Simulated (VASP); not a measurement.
# AlCo (Pm-3m) in VASP: further runs

AlCo is run at these levels: PBE; tasks: single point.

Everything below comes from runs of VASP 6.6.1. Logs are shortened: lines on timing, memory, paths and dates and some standing lists are left out, and cuts for length are marked.

## (1) The cell of the first run

It takes space group Pm-3m (No. 221, cubic). The conventional cell has a = 2.819 Å, b = 2.819 Å, c = 2.819 Å, α = 90.00°, β = 90.00°, γ = 90.00°. Within 3.2 Å of Al (site symmetry m-3m) lie 8 Co at 2.44 Å and 6 Al at 2.82 Å. Within 3.2 Å of Co (site symmetry m-3m) lie 8 Al at 2.44 Å and 6 Co at 2.82 Å.

## (2) Single point, PBE

INCAR

```
SYSTEM = AlCo
  PREC = Accurate
  ENCUT = 520
  EDIFF = 1E-7
  ISMEAR = 0
  SIGMA = 0.1
  LREAL = .False.
  LASPH = .True.
  NELM = 80
  ALGO = Normal
  ISIF = 2
  LWAVE = .False.
  LCHARG = .True.
  GGA = PE
  LELF = .True.
  LVHAR = .True.
  NBANDS = 13
```

KPOINTS

```
regular mesh
0
Gamma
  14 14 14
  0 0 0
```

POSCAR

```
AlCo
1.0
    2.8194032100      0.0000000000      0.0000000000
    0.0000000000      2.8194032100      0.0000000000
    0.0000000000      0.0000000000      2.8194032100
Al Co
1 1
Direct
    0.0000000000      0.0000000000      0.0000000000
    0.5000000000      0.5000000000      0.5000000000
```

Potentials or basis: VASP PAW PBE potentials, release 64 (Al, Co).

Run with:

```
cat potpaw_PBE.64/Al/POTCAR potpaw_PBE.64/Co/POTCAR > POTCAR
mpirun -np 1 vasp_std > vasp.out
```

OUTCAR:

```text
SYSTEM = AlCo
   PREC = Accurate
   ENCUT = 520
   EDIFF = 1E-7
   ISMEAR = 0
   LREAL = .False.
   LASPH = .True.
   NELM = 80
   ISIF = 2
   GGA = PE

 ion  position               nearest neighbor table
   1  0.000  0.000  0.000-   2 2.44   2 2.44   2 2.44   2 2.44   2 2.44   2 2.44   2 2.44   2 2.44

   2  0.500  0.500  0.500-   1 2.44   1 2.44   1 2.44   1 2.44   1 2.44   1 2.44   1 2.44   1 2.44

  LATTYP: Found a simple cubic cell.
 ALAT       =     2.8194032100

  Lattice vectors:

 A1 = (   2.8194032100,   0.0000000000,   0.0000000000)
 A2 = (   0.0000000000,   2.8194032100,   0.0000000000)
 A3 = (   0.0000000000,   0.0000000000,   2.8194032100)

Analysis of symmetry for initial positions (statically):
=====================================================================
 Subroutine PRICEL returns:
 Original cell was already a primitive cell.

 Routine SETGRP: Setting up the symmetry group for a
 simple cubic supercell.

 Subroutine GETGRP returns: Found 48 space group operations
 (whereof 48 operations were pure point group operations)
 out of a pool of 48 trial point group operations.

The static configuration has the point symmetry O_h .

Analysis of symmetry for dynamics (positions and initial velocities):
=====================================================================
 Subroutine PRICEL returns:
 Original cell was already a primitive cell.

 Routine SETGRP: Setting up the symmetry group for a
 simple cubic supercell.

 Subroutine GETGRP returns: Found 48 space group operations
 (whereof 48 operations were pure point group operations)
 out of a pool of 48 trial point group operations.

The dynamic configuration has the point symmetry O_h .

 Subroutine INISYM returns: Found 48 space group operations
 (whereof 48 operations are pure point group operations),
 and found     1 'primitive' translations

----------------------------------------------------------------------------------------

                                     Primitive cell

  volume of cell :      22.4115

  direct lattice vectors                    reciprocal lattice vectors
     2.819403210  0.000000000  0.000000000     0.354684990  0.000000000  0.000000000
     0.000000000  2.819403210  0.000000000     0.000000000  0.354684990  0.000000000
     0.000000000  0.000000000  2.819403210     0.000000000  0.000000000  0.354684990

  length of vectors
     2.819403210  2.819403210  2.819403210     0.354684990  0.354684990  0.354684990

  position of ions in fractional coordinates (direct lattice)
     0.000000000  0.000000000  0.000000000
     0.500000000  0.500000000  0.500000000

  ion indices of the primitive-cell ions
   primitive index   ion index
                 1           1
                 2           2

----------------------------------------------------------------------------------------

 KPOINTS: regular mesh

Automatic generation of k-mesh.
 Grid dimensions read from file:
 generate k-points for:   14   14   14

 Generating k-lattice:

  Cartesian coordinates                     Fractional coordinates (reciprocal lattice)
     0.025334642  0.000000000  0.000000000     0.071428571  0.000000000  0.000000000
     0.000000000  0.025334642  0.000000000     0.000000000  0.071428571  0.000000000
     0.000000000  0.000000000  0.025334642     0.000000000  0.000000000  0.071428571

  Length of vectors
     0.025334642  0.025334642  0.025334642

  Shift w.r.t. Gamma in fractional coordinates (k-lattice)
     0.000000000  0.000000000  0.000000000

 Subroutine IBZKPT returns following result:
 ===========================================

 Found    120 irreducible k-points:

 Following reciprocal coordinates:
            Coordinates               Weight
  0.000000  0.000000  0.000000      1.000000
  0.071429  0.000000  0.000000      6.000000
  0.142857  0.000000  0.000000      6.000000
  0.214286  0.000000  0.000000      6.000000
  0.285714  0.000000  0.000000      6.000000
  0.357143  0.000000  0.000000      6.000000
[... 16 lines left out ...]
  0.285714  0.214286  0.000000     24.000000
  0.357143  0.214286  0.000000     24.000000
 [... further k-points ...]
   k-points           NKPTS =    120   k-points in BZ     NKDIM =    120   number of bands    NBANDS=     13
   number of dos      NEDOS =    301   number of ions     NIONS =      2
   total plane-waves  NPLWV =  13824
   dimension x,y,z NGX =    24 NGY =   24 NGZ =   24
   dimension x,y,z NGXF=    48 NGYF=   48 NGZF=   48
   ions per type =               1   1
   NGX,Y,Z   is equivalent  to a cutoff of  14.15, 14.15, 14.15 a.u.
   NGXF,Y,Z  is equivalent  to a cutoff of  28.30, 28.30, 28.30 a.u.
 SYSTEM =  AlCo
   PREC   = accura    normal or accurate (medium, high low for compatibility)
   ISTART =      0    job   : 0-new  1-cont  2-samecut
   ICHARG =      2    charge: 1-file 2-atom 10-const
   ISPIN  =      1    spin polarized calculation?
   LNONCOLLINEAR =      F non collinear calculations
   LSORBIT =      F    spin-orbit coupling
   LASPH  =      T    aspherical Exc in radial PAW
   ENCUT  =  520.0 eV  38.22 Ry    6.18 a.u.   5.24  5.24  5.24*2*pi/ulx,y,z
   NELM   =     80;   NELMIN=  2; NELMDL= -5     # of ELM steps
   EDIFF  = 0.1E-06   stopping-criterion for ELM
   LREAL  =      F    real-space projection
   EDIFFG = 0.1E-05   stopping-criterion for IOM
   NSW    =      0    number of steps for IOM
   IBRION =     -1    ionic relax: 0-MD 1-quasi-New 2-CG
   NFREE  =      0    steps in history (QN), initial steepest desc. (CG)
   ISIF   =      2    stress and relaxation
   ISYM   =      2    0-nonsym 1-usesym 2-fastsym
   POTIM  = 0.5000    time-step for ionic-motion
   TEBEG  =    0.0;   TEEND  =   0.0 temperature during run
   PSTRESS=    0.0 pullay stress
   NELECT =      12.0000    total number of electrons
   NUPDOWN=      -1.0000    fix difference up-down
   EMIN   =  10.00;   EMAX   =-10.00  energy-range for DOS
   EFERMI =   0.00;   METHOD = LEGACY
   ISMEAR =     0;   SIGMA  =   0.10  broadening in eV -4-tet -1-fermi 0-gaus
   EFERMI_NEDOS =   21; number of points for ismear=-14 and -15
   IALGO  =     38    algorithm
   IMIX   =      4    mixing-type and parameters
     AMIX     =   0.40;   BMIX     =  1.00
     AMIX_MAG =   1.60;   BMIX_MAG =  1.00
  volume/ion in A,a.u.               =      11.21        75.62
  Fermi-wavevector in a.u.,A,eV,Ry     =   1.329366  2.512138 24.044423  1.767215
  Thomas-Fermi vector in A             =   2.458534
   LORBIT       =      0    0 simple, 1 ext, 2 COOP (PROOUT), +10 PAW based schemes
   GGA     = PE    functional components
   LHFCALC =     F    Hartree Fock is set to
   AEXX    =    0.0000 exact exchange contribution
   IVDW    =     0    specifies the selected vdW correction
   LEPSILON=     F    determine dielectric tensor
   LRPA    =     F    only Hartree local field effects (RPA)
 non-spin polarized calculation
 Gauss-broadening in eV      SIGMA  =   0.10
  energy-cutoff  :      520.00
  volume of cell :       22.41
 maximum number of plane-waves:       624
 NGX is ok and might be reduce to    24
   NGX = 11   NGY = 11   NGZ = 11

 number of electron      11.9999996 magnetization

 Free energy of the ion-electron system (eV)
  ---------------------------------------------------
  ext. energy  EPLUGINS =         0.00000000
  ---------------------------------------------------
  free energy    TOTEN  =       -11.97577297 eV

  energy without entropy =      -11.97242506  energy(sigma->0) =      -11.97409901

 E-fermi :  11.0335     XC(G=0): -12.4235

 val. band max:       11.0288620684   @ k =   0.5000   0.3571   0.0714
 cond. band min:      11.0897577764   @ k =   0.5000   0.3571   0.2857
 fundamental gap:      0.0608957080
 Fermi energy:        11.0334507892

 k-point     1 :       0.0000    0.0000    0.0000
  band No.  band energies     occupation
      1      -0.2806      2.00000
      2       7.9081      2.00000
      3       7.9081      2.00000
      4      10.1343      2.00000
      5      10.1343      2.00000
      6      10.1343      2.00000
      7      17.1468      0.00000
      8      17.1468      0.00000
      9      17.1468      0.00000
     10      19.8840      0.00000
     11      19.8840      0.00000
     12      26.8091      0.00000
     13      33.0387      0.00000

 k-point     2 :       0.0714    0.0000    0.0000
  band No.  band energies     occupation
      1      -0.1815      2.00000
      2       7.8995      2.00000
      3       7.9363      2.00000
      4      10.0798      2.00000
      5      10.0798      2.00000
      6      10.1400      2.00000
      7      16.2002      0.00000
      8      17.2852      0.00000
      9      17.2852      0.00000
     10      19.8679      0.00000
     11      20.7646      0.00000
     12      27.1213      0.00000
     13      31.9282      0.00000

 k-point     3 :       0.1429    0.0000    0.0000
  band No.  band energies     occupation
      1       0.1138      2.00000
      2       7.8455      2.00000
      3       8.0165      2.00000
      4       9.9342      2.00000
      5       9.9342      2.00000
      6      10.1561      2.00000
      7      14.6372      0.00000
      8      17.6836      0.00000
      9      17.6837      0.00000
     10      19.8205      0.00000
     11      22.1069      0.00000
     12      28.0973      0.00000
     13      30.1839      0.00000
[... 305 lines left out ...]
 k-point    23 :       0.2857    0.2143    0.0000
  band No.  band energies     occupation
      1       2.0894      2.00000
      2       7.5537      2.00000
      3       8.1714      2.00000
      4       9.1620      2.00000
      5       9.6002      2.00000
      6       9.8555      2.00000
      7      12.4709      0.00000
      8      15.0083      0.00000
      9      20.1704      0.00000
     10      20.5367      0.00000
     11      23.6241      0.00000
     12      27.3457      0.00000
     13      27.7117      0.00000

 k-point    24 :       0.3571    0.2143    0.0000
  band No.  band energies     occupation
      1       2.8822      2.00000
      2       6.8339      2.00000
      3       8.3860      2.00000
      4       9.0906      2.00000
      5       9.4456      2.00000
      6       9.8813      2.00000
      7      11.7142      0.00000
      8      15.6262      0.00000
      9      19.5670      0.00000
     10      21.0777      0.00000
     11      23.4416      0.00000
     12      25.8692      0.00000
     13      28.1580      0.00000

 [... further k-points ...]

------------------------ aborting loop because EDIFF is reached ----------------------------------------

  FORCE on cell =-STRESS in cart. coord.  units (eV):
  Direction    XX          YY          ZZ          XY          YZ          ZX
  --------------------------------------------------------------------------------------
  -------------------------------------------------------------------------------------
  Total        0.9161665      0.9161665      0.9161665     -0.0000000     -0.0000000      0.0000000
  in kB       65.4957980     65.4957980     65.4957980     -0.0000000     -0.0000000      0.0000000
  external PRESSURE =      65.4957980 kB  Pullay stress =       0.0000000 kB

 VOLUME and BASIS-vectors are now :
 -----------------------------------------------------------------------------
  energy-cutoff  :      520.00
  volume of cell :       22.41
      direct lattice vectors                 reciprocal lattice vectors
     2.819403210  0.000000000  0.000000000     0.354684990  0.000000000  0.000000000
     0.000000000  2.819403210  0.000000000     0.000000000  0.354684990  0.000000000
     0.000000000  0.000000000  2.819403210     0.000000000  0.000000000  0.354684990

 POSITION                                       TOTAL-FORCE (eV/Angst)
 -----------------------------------------------------------------------------------
      0.00000      0.00000      0.00000         0.000000      0.000000      0.000000
      1.40970      1.40970      1.40970         0.000000      0.000000      0.000000
 -----------------------------------------------------------------------------------
    total drift:                                0.000000     -0.000000     -0.000000

  FREE ENERGIE OF THE ION-ELECTRON SYSTEM (eV)
  ---------------------------------------------------
  free  energy   TOTEN  =       -11.9757729652 eV

  energy  without entropy=      -11.9724250623  energy(sigma->0) =      -11.97409901
```

It took 67 s on 1 thread of Intel Xeon 8259CL, shared host; peak memory 0.16 GiB.

What came out:

| Item | Value |
| --- | --- |
| Free energy | -11.9758 eV |
| Pressure | 6.5 GPa |
| Band gap on the k mesh | zero (bands 6 and 7 overlap by 2.64 eV) |

Caveat: the cell stands under pressure; the run has no spin polarisation.

## (3) Single point, PBE (11.25 Å³/atom)

This run uses another cell than the first one, of 11.25 Å³/atom.

INCAR

```
SYSTEM = AlCo
ALGO = Fast ; EDIFF = 1E-6
ENCUT = 520 ; GGA = PE
ISIF = 2 ; ISMEAR = 0
LASPH = .True. ; LCHARG = .False.
LREAL = .False. ; LWAVE = .False.
NBANDS = 13 ; NELM = 60
PREC = Accurate ; SIGMA = 0.1
```

KPOINTS

```
k-points
0
Gamma
  14 14 14
  0 0 0
```

POSCAR

```
AlCo
1.0
    2.8230933387      0.0000000000      0.0000000000
    0.0000000000      2.8230933387      0.0000000000
    0.0000000000      0.0000000000      2.8230933387
Al Co
1 1
Direct
    0.0000000000      0.0000000000      0.0000000000
    0.5000000000      0.5000000000      0.5000000000
```

Potentials or basis: VASP PAW PBE potentials, release 64 (Al, Co).

Run with:

```
cat potpaw_PBE.64/Al/POTCAR potpaw_PBE.64/Co/POTCAR > POTCAR
mpirun -np 1 vasp_std > vasp.out
```

OUTCAR:

```text
SYSTEM = AlCo
   EDIFF = 1E-6
   ENCUT = 520
   GGA = PE
   ISIF = 2
   ISMEAR = 0
   LASPH = .True.
   LREAL = .False.
   NELM = 60
   PREC = Accurate

 ion  position               nearest neighbor table
   1  0.000  0.000  0.000-   2 2.44   2 2.44   2 2.44   2 2.44   2 2.44   2 2.44   2 2.44   2 2.44

   2  0.500  0.500  0.500-   1 2.44   1 2.44   1 2.44   1 2.44   1 2.44   1 2.44   1 2.44   1 2.44

  LATTYP: Found a simple cubic cell.
 ALAT       =     2.8230933387

  Lattice vectors:

[... 573 lines left out ...]
------------------------ aborting loop because EDIFF is reached ----------------------------------------

  FORCE on cell =-STRESS in cart. coord.  units (eV):
  Direction    XX          YY          ZZ          XY          YZ          ZX
  --------------------------------------------------------------------------------------
  -------------------------------------------------------------------------------------
  Total        0.7692404      0.7692404      0.7692404      0.0000000     -0.0000000      0.0000000
  in kB       54.7768411     54.7768411     54.7768411      0.0000000     -0.0000000      0.0000000
  external PRESSURE =      54.7768411 kB  Pullay stress =       0.0000000 kB

 VOLUME and BASIS-vectors are now :
 -----------------------------------------------------------------------------
  energy-cutoff  :      520.00
  volume of cell :       22.50
      direct lattice vectors                 reciprocal lattice vectors
     2.823093339  0.000000000  0.000000000     0.354221374  0.000000000  0.000000000
     0.000000000  2.823093339  0.000000000     0.000000000  0.354221374  0.000000000
     0.000000000  0.000000000  2.823093339     0.000000000  0.000000000  0.354221374

 POSITION                                       TOTAL-FORCE (eV/Angst)
 -----------------------------------------------------------------------------------
      0.00000      0.00000      0.00000         0.000000      0.000000      0.000000
      1.41155      1.41155      1.41155         0.000000      0.000000      0.000000
 -----------------------------------------------------------------------------------
    total drift:                                0.000000     -0.000000     -0.000000

  FREE ENERGIE OF THE ION-ELECTRON SYSTEM (eV)
  ---------------------------------------------------
  free  energy   TOTEN  =       -11.9791515352 eV

  energy  without entropy=      -11.9757800716  energy(sigma->0) =      -11.97746580
```

stdout:

```text
POSCAR found type information on POSCAR AlCo
 POSCAR found :  2 types and       2 ions
 scaLAPACK will be used
 LDA part: xc-table for (Slater+PW92), standard interpolation
 POSCAR, INCAR and KPOINTS ok, starting setup
 FFT: planning ... GRIDC
 FFT: planning ... GRID_SOFT
 FFT: planning ... GRID
 WAVECAR not read
 entering main loop
```

Run time: 78 s. Hardware: 1 thread of Intel Xeon 8259CL, shared host; peak memory 0.16 GiB.

What came out:

* Free energy: -11.9792 eV
* Pressure: 5.5 GPa
* Band gap on the k mesh: zero (bands 6 and 7 overlap by 2.63 eV)

Levels at points of the mesh, in eV from the Fermi level:
| k point | band 2 | band 3 | band 4 | band 5 | band 6 | band 7 | band 8 | band 9 | band 10 | band 11 |
| --- | --- | --- | --- | --- | --- | --- | --- | --- | --- | --- |
| (0.00, 0.00, 0.00) | -3.11 | -3.11 | -0.89 | -0.89 | -0.89 | 6.09 | 6.09 | 6.09 | 8.83 | 8.83 |
| (0.50, 0.00, 0.00) | -6.79 | -2.49 | -1.80 | -1.80 | -0.78 | 0.18 | 8.42 | 10.75 | 10.75 | 11.93 |
| (0.50, 0.50, 0.00) | -3.19 | -2.76 | -2.76 | -1.59 | -1.59 | -0.26 | 2.49 | 3.60 | 13.06 | 16.07 |
| (0.50, 0.50, 0.50) | -4.09 | -4.09 | -0.23 | -0.23 | 2.37 | 2.37 | 2.37 | 4.36 | 5.46 | 5.46 |

Caveat: the cell stands under pressure; the run has no spin polarisation. Spin polarisation is off, so any magnetic state and its effect on volume and gap are missing.
